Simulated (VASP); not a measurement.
# NiBF6 (P1) in VASP: single point with r2SCAN

Aim: the single point of NiBF6 with r2SCAN.

Program: VASP 6.6.1. These are calculated values, not measurements. Logs are shortened: lines on timing, memory, paths and dates and some standing lists are left out, and cuts for length are marked.

## Step 1: The cell of the first run

The typed cell holds 8 atoms: a = 4.813 Å, b = 4.813 Å, c = 5.173 Å, α = 61.77°, β = 90.51°, γ = 60.10°.

## Step 2: Single point, r2SCAN

POSCAR reads:

```
NiBF6
1.0
    2.4101430000      4.1658580000     -0.0227880000
   -2.4101020000      4.1658340000      0.0211130000
   -2.4495110000      1.3877330000      4.3396890000
B Ni F
1 1 6
Direct
    0.4937880000      0.0099310000      0.4835720000
    0.0137170000      0.9902370000      0.9849510000
    0.2407310000      0.0990770000      0.7846520000
    0.6430220000      0.4704270000      0.7771010000
    0.8886430000      0.8640000000      0.7585290000
    0.7622980000      0.8760990000      0.2396890000
    0.3662170000      0.5203480000      0.2475970000
    0.1433580000      0.1035380000      0.2491390000
```

INCAR.step1 reads:

```
ALGO = Normal
EDIFF = 1E-4
ENCUT = 520
GGA = PE
ISMEAR = -5
LASPH = True
LCHARG = False
LMAXMIX = 4
LREAL = False
LWAVE = True
NBANDS = 38
NELM = 100
PREC = Accurate
SIGMA = 0.1
```

INCAR.step2 reads:

```
ALGO = Normal
EDIFF = 1E-6
ENCUT = 520
ISIF = 2
ISMEAR = -1
ISTART = 1
LASPH = True
LCHARG = False
LMAXMIX = 4
LMIXTAU = True
LORBIT = 10
LREAL = False
LWAVE = False
METAGGA = R2SCAN
NBANDS = 38
NELM = 100
PREC = Accurate
SIGMA = 0.1
```

KPOINTS reads:

```
Automatic mesh
0
Gamma
  5 5 4
  0 0.5 0
```

Potentials or basis: VASP PAW PBE potentials, release 64 (B, Ni, F).

Launch:

```bash
cat potpaw_PBE.64/B/POTCAR potpaw_PBE.64/Ni/POTCAR potpaw_PBE.64/F/POTCAR > POTCAR
cp INCAR.step1 INCAR
mpirun -np 1 vasp_std > vasp.out
cp INCAR.step2 INCAR
mpirun -np 1 vasp_std > vasp.out
```

OUTCAR:

```text
EDIFF = 1E-6
   ENCUT = 520
   ISIF = 2
   ISMEAR = -1
   ISTART = 1
   LASPH = True
   LORBIT = 10
   LREAL = False
   METAGGA = R2SCAN
   NELM = 100
   PREC = Accurate

 ion  position               nearest neighbor table
   1  0.494  0.010  0.484-   8 1.79   7 1.88   6 1.91   5 1.95   4 1.99
   2  0.014  0.990  0.985-   3 1.62   7 1.75   5 1.77   4 1.78   6 1.87   8 1.89
   3  0.241  0.099  0.785-   2 1.62
   4  0.643  0.470  0.777-   2 1.78   1 1.99
   5  0.889  0.864  0.759-   2 1.77   1 1.95
   6  0.762  0.876  0.240-   2 1.87   1 1.91
   7  0.366  0.520  0.248-   2 1.75   1 1.88
   8  0.143  0.104  0.249-   1 1.79   2 1.89

  LATTYP: Found a triclinic cell.
 ALAT       =     8.5717290564
 B/A-ratio  =     0.5614756678
 C/A-ratio  =     0.5948652563
 COS(alpha) =     0.0064444659
 COS(beta)  =     0.3413430079
 COS(gamma) =     0.8469319431

  Lattice vectors:

 A1 = (   4.8596130000,  -5.5535670000,  -4.3608020000)
 A2 = (   2.4101020000,  -4.1658340000,  -0.0211130000)
 A3 = (  -2.3707340000,  -1.3877570000,  -4.2957880000)

Analysis of symmetry for initial positions (statically):
=====================================================================
 Subroutine PRICEL returns:
 Original cell was already a primitive cell.

 Routine SETGRP: Setting up the symmetry group for a
 triclinic supercell.

 Subroutine GETGRP returns: Found  1 space group operations
 (whereof  1 operations were pure point group operations)
 out of a pool of  2 trial point group operations.

The static configuration has the point symmetry C_1 .

Analysis of symmetry for dynamics (positions and initial velocities):
=====================================================================
 Subroutine PRICEL returns:
 Original cell was already a primitive cell.

 Routine SETGRP: Setting up the symmetry group for a
 triclinic supercell.

 Subroutine GETGRP returns: Found  1 space group operations
 (whereof  1 operations were pure point group operations)
 out of a pool of  2 trial point group operations.

The dynamic configuration has the point symmetry C_1 .

 Subroutine INISYM returns: Found  1 space group operations
 (whereof  1 operations are pure point group operations),
 and found     1 'primitive' translations

----------------------------------------------------------------------------------------

                                     Primitive cell

  volume of cell :      86.7003

  direct lattice vectors                    reciprocal lattice vectors
     2.410143000  4.165858000 -0.022788000     0.208178327  0.120038522  0.079119422
    -2.410102000  4.165834000  0.021113000    -0.208882212  0.119993251 -0.156273380
    -2.449511000  1.387733000  4.339689000     0.002109390  0.000046552  0.231607005

  length of vectors
     4.812866241  4.812817296  5.172891613     0.252996730  0.287143741  0.231616616

  position of ions in fractional coordinates (direct lattice)
     0.493788000  0.009931000  0.483572000
     0.013717000  0.990237000  0.984951000
     0.240731000  0.099077000  0.784652000
     0.643022000  0.470427000  0.777101000
     0.888643000  0.864000000  0.758529000
     0.762298000  0.876099000  0.239689000
     0.366217000  0.520348000  0.247597000
     0.143358000  0.103538000  0.249139000

  ion indices of the primitive-cell ions
   primitive index   ion index
                 1           1
                 2           2
                 3           3
                 4           4
                 5           5
                 6           6
                 7           7
                 8           8

----------------------------------------------------------------------------------------

 KPOINTS: Automatic mesh

Automatic generation of k-mesh.
 Grid dimensions read from file:
 generate k-points for:    5    5    4

 Generating k-lattice:

  Cartesian coordinates                     Fractional coordinates (reciprocal lattice)
     0.041635665  0.024007704  0.015823884     0.200000000 -0.000000000  0.000000000
    -0.041776442  0.023998650 -0.031254676    -0.000000000  0.200000000 -0.000000000
     0.000527348  0.000011638  0.057901751     0.000000000 -0.000000000  0.250000000

  Length of vectors
     0.050599346  0.057428748  0.057904154

  Shift w.r.t. Gamma in fractional coordinates (k-lattice)
     0.000000000  0.500000000  0.000000000

 Subroutine IBZKPT returns following result:
 ===========================================

 Found     51 irreducible k-points:

 Following reciprocal coordinates:
            Coordinates               Weight
  0.000000  0.100000  0.000000      2.000000
  0.200000  0.100000  0.000000      2.000000
  0.400000  0.100000  0.000000      2.000000
 -0.400000  0.100000  0.000000      2.000000
 -0.200000  0.100000  0.000000      2.000000
  0.000000  0.300000  0.000000      2.000000
[... 16 lines left out ...]
 -0.200000  0.300000  0.250000      2.000000
 -0.000000  0.500000  0.250000      2.000000
 [... further k-points ...]
   k-points           NKPTS =     51   k-points in BZ     NKDIM =     51   number of bands    NBANDS=     38
   number of dos      NEDOS =    301   number of ions     NIONS =      8
   total plane-waves  NPLWV =  51840
   dimension x,y,z NGX =    36 NGY =   36 NGZ =   40
   dimension x,y,z NGXF=    72 NGYF=   72 NGZF=   80
   ions per type =               1   1   6
   NGX,Y,Z   is equivalent  to a cutoff of  12.44, 12.44, 12.86 a.u.
   NGXF,Y,Z  is equivalent  to a cutoff of  24.87, 24.87, 25.71 a.u.
 SYSTEM =  unknown system
   PREC   = accura    normal or accurate (medium, high low for compatibility)
   ISTART =      1    job   : 0-new  1-cont  2-samecut
   ICHARG =      0    charge: 1-file 2-atom 10-const
   ISPIN  =      1    spin polarized calculation?
   LNONCOLLINEAR =      F non collinear calculations
   LSORBIT =      F    spin-orbit coupling
   LASPH  =      T    aspherical Exc in radial PAW
   ENCUT  =  520.0 eV  38.22 Ry    6.18 a.u.   8.95  8.95  9.62*2*pi/ulx,y,z
   NELM   =    100;   NELMIN=  2; NELMDL=  0     # of ELM steps
   EDIFF  = 0.1E-05   stopping-criterion for ELM
   LREAL  =      F    real-space projection
   EDIFFG = 0.1E-04   stopping-criterion for IOM
   NSW    =      0    number of steps for IOM
   IBRION =     -1    ionic relax: 0-MD 1-quasi-New 2-CG
   NFREE  =      0    steps in history (QN), initial steepest desc. (CG)
   ISIF   =      2    stress and relaxation
   ISYM   =      2    0-nonsym 1-usesym 2-fastsym
   POTIM  = 0.5000    time-step for ionic-motion
   TEBEG  =    0.0;   TEEND  =   0.0 temperature during run
   PSTRESS=    0.0 pullay stress
   NELECT =      55.0000    total number of electrons
   NUPDOWN=      -1.0000    fix difference up-down
   EMIN   =  10.00;   EMAX   =-10.00  energy-range for DOS
   EFERMI =   0.00;   METHOD = LEGACY
   ISMEAR =    -1;   SIGMA  =   0.10  broadening in eV -4-tet -1-fermi 0-gaus
   EFERMI_NEDOS =   21; number of points for ismear=-14 and -15
   IALGO  =     38    algorithm
   IMIX   =      4    mixing-type and parameters
     AMIX     =   0.40;   BMIX     =  1.00
     AMIX_MAG =   1.60;   BMIX_MAG =  1.00
  volume/ion in A,a.u.               =      10.84        73.14
  Fermi-wavevector in a.u.,A,eV,Ry     =   1.406659  2.658200 26.921708  1.978690
  Thomas-Fermi vector in A             =   2.528997
   LORBIT       =     10    0 simple, 1 ext, 2 COOP (PROOUT), +10 PAW based schemes
   METAGGA = R2SCAN    functional components
   LHFCALC =     F    Hartree Fock is set to
   AEXX    =    0.0000 exact exchange contribution
   IVDW    =     0    specifies the selected vdW correction
   LEPSILON=     F    determine dielectric tensor
   LRPA    =     F    only Hartree local field effects (RPA)
 non-spin polarized calculation
  energy-cutoff  :      520.00
  volume of cell :       86.70
 maximum number of plane-waves:      2351
   NGX = 17   NGY = 17   NGZ = 19

 number of electron      55.0000007 magnetization

 Free energy of the ion-electron system (eV)
  ---------------------------------------------------
  ext. energy  EPLUGINS =         0.00000000
  ---------------------------------------------------
  free energy    TOTEN  =       -49.13652129 eV

  energy without entropy =      -49.03586600  energy(sigma->0) =      -49.08619365

 E-fermi :   0.2655     XC(G=0): -10.4710

 val. band max:        0.2417393649   @ k =   0.4000   0.1000   0.2500
 cond. band min:       0.2726328374   @ k =   0.2000   0.1000   0.5000
 fundamental gap:      0.0308934725
 Fermi energy:         0.2655089832

 k-point     1 :       0.0000    0.1000    0.0000
  band No.  band energies     occupation
      1     -25.1398      2.00000
      2     -24.3408      2.00000
      3     -24.0481      2.00000
      4     -23.9660      2.00000
      5     -23.6794      2.00000
      6     -23.4432      2.00000
[... 30 lines left out ...]
     37      15.9786      0.00000
     38      16.3607      0.00000

 k-point     2 :       0.2000    0.1000    0.0000
  band No.  band energies     occupation
      1     -25.1123      2.00000
      2     -24.3445      2.00000
      3     -24.0553      2.00000
      4     -23.9719      2.00000
      5     -23.6854      2.00000
      6     -23.4555      2.00000
[... 30 lines left out ...]
     37      15.8451      0.00000
     38      16.0418      0.00000

 k-point     3 :       0.4000    0.1000    0.0000
  band No.  band energies     occupation
      1     -24.9614      2.00000
      2     -24.3501      2.00000
      3     -24.1656      2.00000
      4     -23.9802      2.00000
      5     -23.7364      2.00000
      6     -23.4683      2.00000
[... 30 lines left out ...]
     37      15.4498      0.00000
     38      15.8753      0.00000

 k-point     4 :      -0.4000    0.1000    0.0000
  band No.  band energies     occupation
      1     -24.8824      2.00000
      2     -24.3407      2.00000
      3     -24.2452      2.00000
      4     -23.9872      2.00000
      5     -23.7559      2.00000
      6     -23.4654      2.00000
[... 30 lines left out ...]
     37      15.3177      0.00000
     38      15.9195      0.00000
[... 703 lines left out ...]
      4     -24.0680      2.00000
      5     -23.8025      2.00000
      6     -23.4604      2.00000
[... 30 lines left out ...]
     37      14.8152      0.00000
     38      15.3186      0.00000

 k-point    23 :      -0.2000    0.3000    0.2500
  band No.  band energies     occupation
      1     -24.8982      2.00000
      2     -24.3298      2.00000
      3     -24.2113      2.00000
      4     -24.0244      2.00000
      5     -23.7572      2.00000
      6     -23.4551      2.00000
[... 30 lines left out ...]
     37      15.2427      0.00000
     38      15.8031      0.00000

 k-point    24 :      -0.0000    0.5000    0.2500
  band No.  band energies     occupation
      1     -24.8430      2.00000
      2     -24.3803      2.00000
      3     -24.2115      2.00000
      4     -24.0143      2.00000
      5     -23.7702      2.00000
      6     -23.4660      2.00000
[... 30 lines left out ...]
     37      15.2592      0.00000
     38      15.6974      0.00000

 [... further k-points ...]

------------------------ aborting loop because EDIFF is reached ----------------------------------------

  FORCE on cell =-STRESS in cart. coord.  units (eV):
  Direction    XX          YY          ZZ          XY          YZ          ZX
  --------------------------------------------------------------------------------------
  -------------------------------------------------------------------------------------
  Total       -3.0342419     -4.0186349     -5.0541902      0.7520201     -2.3664170     -1.1156700
  in kB      -56.0712380    -74.2623186    -93.3988499     13.8969466    -43.7301769    -20.6170102
  external PRESSURE =     -74.5774688 kB  Pullay stress =       0.0000000 kB

 VOLUME and BASIS-vectors are now :
 -----------------------------------------------------------------------------
  energy-cutoff  :      520.00
  volume of cell :       86.70
      direct lattice vectors                 reciprocal lattice vectors
     2.410143000  4.165858000 -0.022788000     0.208178327  0.120038522  0.079119422
    -2.410102000  4.165834000  0.021113000    -0.208882212  0.119993251 -0.156273380
    -2.449511000  1.387733000  4.339689000     0.002109390  0.000046552  0.231607005

 POSITION                                       TOTAL-FORCE (eV/Angst)
 -----------------------------------------------------------------------------------
     -0.01835      2.76949      2.08751         0.946853     -0.599493     -1.713412
     -4.76616      5.54916      4.29498        -4.046234     -2.478419      3.411344
     -1.58060      2.50448      3.40175         3.657684      3.881188     -4.153180
     -1.48752      5.71687      3.36766        -1.755218      1.379580     -2.202335
     -1.79860      8.35388      3.28977        -0.340940     -3.016186     -2.486831
     -0.86136      7.15793      1.04130        -1.976338     -0.597628      1.667840
     -0.97795      4.03689      1.07713         3.167976     -2.018859      2.793485
     -0.51429      1.37427      1.08010         0.346216      3.449816      2.683088
 -----------------------------------------------------------------------------------
    total drift:                               -0.000618      0.001524      0.004061

  FREE ENERGIE OF THE ION-ELECTRON SYSTEM (eV)
  ---------------------------------------------------
  free  energy   TOTEN  =       -49.1365212941 eV

  energy  without entropy=      -49.0358660001  energy(sigma->0) =      -49.08619365

 total charge

# of ion       s       p       d       tot
------------------------------------------
    1        0.527   0.503   0.000   1.030
    2        0.486   0.837   8.251   9.574
    3        1.752   4.364   0.000   6.116
    4        1.748   4.321   0.000   6.069
    5        1.749   4.319   0.000   6.069
    6        1.744   4.322   0.000   6.066
    7        1.748   4.335   0.000   6.083
    8        1.747   4.318   0.000   6.064
--------------------------------------------------
tot         11.501  27.318   8.251  47.070
```

Run time: 8.4 min. Hardware: 1 thread of Intel Xeon Platinum 8259CL at 2.50GHz (Skylake/Cascade Lake), shared host; peak memory 0.32 GiB.

What came out:

```
Free energy                                           : -49.1365 eV
Pressure                                              : -7.5 GPa
Largest force                                         : 6.760 eV/Å
Band gap on the k mesh                                : zero (an odd number of electrons rules out a gap without spin polarisation)
Valence electrons inside the program's atomic spheres : B 1.03; Ni 9.57; F 6.12, 6.07, 6.08, 6.06 (each value once)
```

Forces in eV/Å, atoms in the order of the input:
```
B    0.947 -0.599 -1.713
Ni  -4.046 -2.478  3.411
F    3.658  3.881 -4.153
F   -1.755  1.380 -2.202
F   -0.341 -3.016 -2.487
F   -1.976 -0.598  1.668
F    3.168 -2.019  2.793
F    0.346  3.450  2.683
```

Stress tensor (GPa, compression positive):
```
-5.61  1.39 -2.06
 1.39 -7.43 -4.37
-2.06 -4.37 -9.34
```

Levels at points of the mesh, in eV from the Fermi level:
| k point | band 24 | band 25 | band 26 | band 27 | band 28 | band 29 | band 30 | band 31 |
| --- | --- | --- | --- | --- | --- | --- | --- | --- |
| (0.00, 0.50, 0.00) | -3.05 | -2.08 | -1.98 | -1.61 | -0.36 | 0.73 | 3.31 | 5.80 |
| (0.00, 0.50, 0.50) | -2.87 | -2.16 | -1.90 | -1.75 | 0.12 | 0.53 | 2.30 | 5.81 |

Caveat: the k points lie up to 0.36 Å⁻¹ apart, too coarse for converged energies and pressures of a metal; the PAW data sets were made with another functional, which shifts forces and pressure a little; an odd number of electrons without spin polarisation forces a metal; a magnetic or distorted state may lie lower; the run has no spin polarisation; semilocal functionals often make such compounds metallic where correlation or magnetic order opens a gap, which also shifts bond lengths.

The gap in the log of VASP goes by the Fermi energy; the results here count the filled bands.